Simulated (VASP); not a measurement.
# Mg (R-3m) in VASP: notebook

The runs below take Mg through single point, with LDA.

Everything below comes from runs of VASP 6.6.1. Logs are shortened: lines on timing, memory, paths and dates and some standing lists are left out, and cuts for length are marked.

## (1) The cell of the first run

It takes space group R-3m (No. 166, trigonal). Conventional cell: a = 3.126 Å, b = 3.126 Å, c = 8.008 Å, α = 90.00°, β = 90.00°, γ = 120.00°. Mg (site symmetry -3m) has 12 Mg at 3.13 to 3.22 Å within 4.1 Å.

## (2) Single point, LDA (equal xy, yz and zx shear strains of +3 %)

File INCAR:

```
SYSTEM = Mg
PREC = Accurate
ENCUT = 520
EDIFF = 1E-6
ISMEAR = -1
SIGMA = 0.03
LREAL = .False.
LASPH = .True.
NELM = 60
ALGO = Normal
ISIF = 2
LWAVE = .False.
LCHARG = .False.
GGA = CA
NBANDS = 7
```

File KPOINTS:

```
Automatic mesh
0
Gamma
  16 16 16
  0 0 0
```

File POSCAR:

```
Mg
1.0
    0.0673276800      2.2779198400      2.2779198400
    2.2779198400      0.0673276800      2.2779198400
    2.2779198400      2.2779198400      0.0673276800
Mg
1
Direct
    0.0000000000      0.0000000000      0.0000000000
```

Potentials or basis: VASP PAW LDA potentials, release 64 (Mg).

On the command line:

```console
> cat potpaw_LDA.64/Mg/POTCAR > POTCAR
> mpirun -np 1 vasp_std > vasp.out
```

OUTCAR:

```text
SYSTEM = Mg
   PREC = Accurate
   ENCUT = 520
   EDIFF = 1E-6
   ISMEAR = -1
   LREAL = .False.
   LASPH = .True.
   NELM = 60
   ISIF = 2
   GGA = CA

 ion  position               nearest neighbor table
   1  0.000  0.000  0.000-

  LATTYP: Found a trigonal (rhomboedric) cell.
 ALAT       =     3.2221686193
 COS(alpha) =     0.5293254421

  Lattice vectors:

 A1 = (   0.0673276800,   2.2779198400,   2.2779198400)
 A2 = (   2.2779198400,   0.0673276800,   2.2779198400)
 A3 = (   2.2779198400,   2.2779198400,   0.0673276800)

Analysis of symmetry for initial positions (statically):
=====================================================================
 Subroutine PRICEL returns:
 Original cell was already a primitive cell.

 Routine SETGRP: Setting up the symmetry group for a
 trigonal (rhombohedral) supercell.

 Subroutine GETGRP returns: Found 12 space group operations
 (whereof 12 operations were pure point group operations)
 out of a pool of 12 trial point group operations.

The static configuration has the point symmetry D_3d.

Analysis of symmetry for dynamics (positions and initial velocities):
=====================================================================
 Subroutine PRICEL returns:
 Original cell was already a primitive cell.

 Routine SETGRP: Setting up the symmetry group for a
 trigonal (rhombohedral) supercell.

 Subroutine GETGRP returns: Found 12 space group operations
 (whereof 12 operations were pure point group operations)
 out of a pool of 12 trial point group operations.

The dynamic configuration has the point symmetry D_3d.

 Subroutine INISYM returns: Found 12 space group operations
 (whereof 12 operations are pure point group operations),
 and found     1 'primitive' translations

----------------------------------------------------------------------------------------

                                     Primitive cell

  volume of cell :      22.5921

  direct lattice vectors                    reciprocal lattice vectors
     0.067327680  2.277919840  2.277919840    -0.229477677  0.222889801  0.222889801
     2.277919840  0.067327680  2.277919840     0.222889801 -0.229477677  0.222889801
     2.277919840  2.277919840  0.067327680     0.222889801  0.222889801 -0.229477677

  length of vectors
     3.222168619  3.222168619  3.222168619     0.389897077  0.389897077  0.389897077

  position of ions in fractional coordinates (direct lattice)
     0.000000000  0.000000000  0.000000000

  ion indices of the primitive-cell ions
   primitive index   ion index
                 1           1

----------------------------------------------------------------------------------------

 KPOINTS: Automatic mesh

Automatic generation of k-mesh.
 Grid dimensions read from file:
 generate k-points for:   16   16   16

 Generating k-lattice:

  Cartesian coordinates                     Fractional coordinates (reciprocal lattice)
    -0.014342355  0.013930613  0.013930613     0.062500000  0.000000000 -0.000000000
     0.013930613 -0.014342355  0.013930613     0.000000000  0.062500000 -0.000000000
     0.013930613  0.013930613 -0.014342355     0.000000000  0.000000000  0.062500000

  Length of vectors
     0.024368567  0.024368567  0.024368567

  Shift w.r.t. Gamma in fractional coordinates (k-lattice)
     0.000000000  0.000000000  0.000000000

 Subroutine IBZKPT returns following result:
 ===========================================

 Found    417 irreducible k-points:

 Following reciprocal coordinates:
            Coordinates               Weight
  0.000000  0.000000  0.000000      1.000000
  0.062500  0.000000 -0.000000      6.000000
  0.125000  0.000000 -0.000000      6.000000
  0.187500  0.000000  0.000000      6.000000
  0.250000  0.000000 -0.000000      6.000000
  0.312500  0.000000  0.000000      6.000000
[... 16 lines left out ...]
 -0.125000  0.062500  0.000000     12.000000
 -0.062500  0.062500  0.000000      6.000000
 [... further k-points ...]
   k-points           NKPTS =    417   k-points in BZ     NKDIM =    417   number of bands    NBANDS=      7
   number of dos      NEDOS =    301   number of ions     NIONS =      1
   total plane-waves  NPLWV =  13824
   dimension x,y,z NGX =    24 NGY =   24 NGZ =   24
   dimension x,y,z NGXF=    48 NGYF=   48 NGZF=   48
   ions per type =               1
   NGX,Y,Z   is equivalent  to a cutoff of  12.38, 12.38, 12.38 a.u.
   NGXF,Y,Z  is equivalent  to a cutoff of  24.77, 24.77, 24.77 a.u.
 SYSTEM =  Mg
   PREC   = accura    normal or accurate (medium, high low for compatibility)
   ISTART =      0    job   : 0-new  1-cont  2-samecut
   ICHARG =      2    charge: 1-file 2-atom 10-const
   ISPIN  =      1    spin polarized calculation?
   LNONCOLLINEAR =      F non collinear calculations
   LSORBIT =      F    spin-orbit coupling
   LASPH  =      T    aspherical Exc in radial PAW
   ENCUT  =  520.0 eV  38.22 Ry    6.18 a.u.   5.99  5.99  5.99*2*pi/ulx,y,z
   NELM   =     60;   NELMIN=  2; NELMDL= -5     # of ELM steps
   EDIFF  = 0.1E-05   stopping-criterion for ELM
   LREAL  =      F    real-space projection
   EDIFFG = 0.1E-04   stopping-criterion for IOM
   NSW    =      0    number of steps for IOM
   IBRION =     -1    ionic relax: 0-MD 1-quasi-New 2-CG
   NFREE  =      0    steps in history (QN), initial steepest desc. (CG)
   ISIF   =      2    stress and relaxation
   ISYM   =      2    0-nonsym 1-usesym 2-fastsym
   POTIM  = 0.5000    time-step for ionic-motion
   TEBEG  =    0.0;   TEEND  =   0.0 temperature during run
   PSTRESS=    0.0 pullay stress
   NELECT =       2.0000    total number of electrons
   NUPDOWN=      -1.0000    fix difference up-down
   EMIN   =  10.00;   EMAX   =-10.00  energy-range for DOS
   EFERMI =   0.00;   METHOD = LEGACY
   ISMEAR =    -1;   SIGMA  =   0.03  broadening in eV -4-tet -1-fermi 0-gaus
   EFERMI_NEDOS =   21; number of points for ismear=-14 and -15
   IALGO  =     38    algorithm
   IMIX   =      4    mixing-type and parameters
     AMIX     =   0.40;   BMIX     =  1.00
     AMIX_MAG =   1.60;   BMIX_MAG =  1.00
  volume/ion in A,a.u.               =      22.59       152.46
  Fermi-wavevector in a.u.,A,eV,Ry     =   0.729624  1.378790  7.243081  0.532351
  Thomas-Fermi vector in A             =   1.821392
   LORBIT       =      0    0 simple, 1 ext, 2 COOP (PROOUT), +10 PAW based schemes
   GGA     = CA    functional components
   LHFCALC =     F    Hartree Fock is set to
   AEXX    =    0.0000 exact exchange contribution
   IVDW    =     0    specifies the selected vdW correction
   LEPSILON=     F    determine dielectric tensor
   LRPA    =     F    only Hartree local field effects (RPA)
 non-spin polarized calculation
  energy-cutoff  :      520.00
  volume of cell :       22.59
 maximum number of plane-waves:       622
   NGX = 11   NGY = 11   NGZ = 11

 number of electron       2.0000000 magnetization

 Free energy of the ion-electron system (eV)
  ---------------------------------------------------
  ext. energy  EPLUGINS =         0.00000000
  ---------------------------------------------------
  free energy    TOTEN  =        -1.78713435 eV

  energy without entropy =       -1.78573395  energy(sigma->0) =       -1.78643415

 E-fermi :   2.5384     XC(G=0):  -8.7308

 val. band max:        2.5383974337   @ k =  -0.3750   0.1875   0.0625
 cond. band min:       2.5459472615   @ k =  -0.4375   0.4375   0.0000
 fundamental gap:      0.0075498278
 Fermi energy:         2.5384237913

 k-point     1 :       0.0000    0.0000    0.0000
  band No.  band energies     occupation
      1      -4.4364      2.00000
      2      14.1423      0.00000
      3      15.3391      0.00000
      4      15.3391      0.00000
      5      15.6570      0.00000
      6      17.2860      0.00000
      7      17.2860      0.00000

 k-point     2 :       0.0625    0.0000   -0.0000
  band No.  band energies     occupation
      1      -4.3469      2.00000
      2      13.6543      0.00000
      3      14.2160      0.00000
      4      15.1096      0.00000
      5      15.9761      0.00000
      6      17.3695      0.00000
      7      17.6657      0.00000

 k-point     3 :       0.1250    0.0000   -0.0000
  band No.  band energies     occupation
      1      -4.0790      2.00000
      2      11.7655      0.00000
      3      13.6375      0.00000
      4      14.6910      0.00000
      5      16.3873      0.00000
      6      17.5174      0.00000
      7      18.5302      0.00000

 k-point     4 :       0.1875    0.0000    0.0000
  band No.  band energies     occupation
      1      -3.6342      2.00000
      2       9.7135      0.00000
      3      13.2928      0.00000
      4      14.3163      0.00000
      5      16.3165      0.00000
      6      17.8403      0.00000
      7      18.0816      0.00000

 k-point     5 :       0.2500    0.0000   -0.0000
  band No.  band energies     occupation
      1      -3.0150      2.00000
      2       7.7417      0.00000
      3      13.0790      0.00000
      4      14.0511      0.00000
      5      16.1018      0.00000
      6      16.7972      0.00000
      7      17.0733      0.00000
[... 161 lines left out ...]
 k-point    22 :      -0.1875    0.0625    0.0000
  band No.  band energies     occupation
      1      -3.3615      2.00000
      2       9.0738      0.00000
      3      12.4980      0.00000
      4      14.4783      0.00000
      5      16.4804      0.00000
      6      16.7153      0.00000
      7      17.7156      0.00000

 k-point    23 :      -0.1250    0.0625    0.0000
  band No.  band energies     occupation
      1      -3.8666      2.00000
      2      11.0779      0.00000
      3      12.8863      0.00000
      4      14.7132      0.00000
      5      16.3304      0.00000
      6      17.5922      0.00000
      7      17.7068      0.00000

 k-point    24 :      -0.0625    0.0625    0.0000
  band No.  band energies     occupation
      1      -4.1957      2.00000
      2      12.9544      0.00000
      3      13.4831      0.00000
      4      14.8329      0.00000
      5      15.8523      0.00000
      6      17.6058      0.00000
      7      18.0446      0.00000

 [... further k-points ...]

------------------------ aborting loop because EDIFF is reached ----------------------------------------

  FORCE on cell =-STRESS in cart. coord.  units (eV):
  Direction    XX          YY          ZZ          XY          YZ          ZX
  --------------------------------------------------------------------------------------
  -------------------------------------------------------------------------------------
  Total       -0.2177788     -0.2177788     -0.2177788     -0.0769637     -0.0769637     -0.0769637
  in kB      -15.4443389    -15.4443389    -15.4443389     -5.4580761     -5.4580761     -5.4580761
  external PRESSURE =     -15.4443389 kB  Pullay stress =       0.0000000 kB

 VOLUME and BASIS-vectors are now :
 -----------------------------------------------------------------------------
  energy-cutoff  :      520.00
  volume of cell :       22.59
      direct lattice vectors                 reciprocal lattice vectors
     0.067327680  2.277919840  2.277919840    -0.229477677  0.222889801  0.222889801
     2.277919840  0.067327680  2.277919840     0.222889801 -0.229477677  0.222889801
     2.277919840  2.277919840  0.067327680     0.222889801  0.222889801 -0.229477677

 POSITION                                       TOTAL-FORCE (eV/Angst)
 -----------------------------------------------------------------------------------
      0.00000      0.00000      0.00000         0.000000      0.000000      0.000000
 -----------------------------------------------------------------------------------
    total drift:                                0.000000     -0.000000     -0.000000

  FREE ENERGIE OF THE ION-ELECTRON SYSTEM (eV)
  ---------------------------------------------------
  free  energy   TOTEN  =        -1.7871343478 eV

  energy  without entropy=       -1.7857339535  energy(sigma->0) =       -1.78643415
```

It took 11 s on 1 thread of Intel Xeon 8481C, shared host; peak memory 0.18 GiB.

Results:

```yaml
Free_energy: -1.7871 eV
Pressure: -1.5 GPa
Band_gap_on_the_k_mesh: zero (bands 1 and 2 overlap by 3.10 eV)
```

Caveat: the cell differs from its parent crystal (equal xy, yz and zx shear strains of +3 %).

(Continued in part 2 of 2.)

The gap in the log of VASP goes by the Fermi energy; the results here count the filled bands.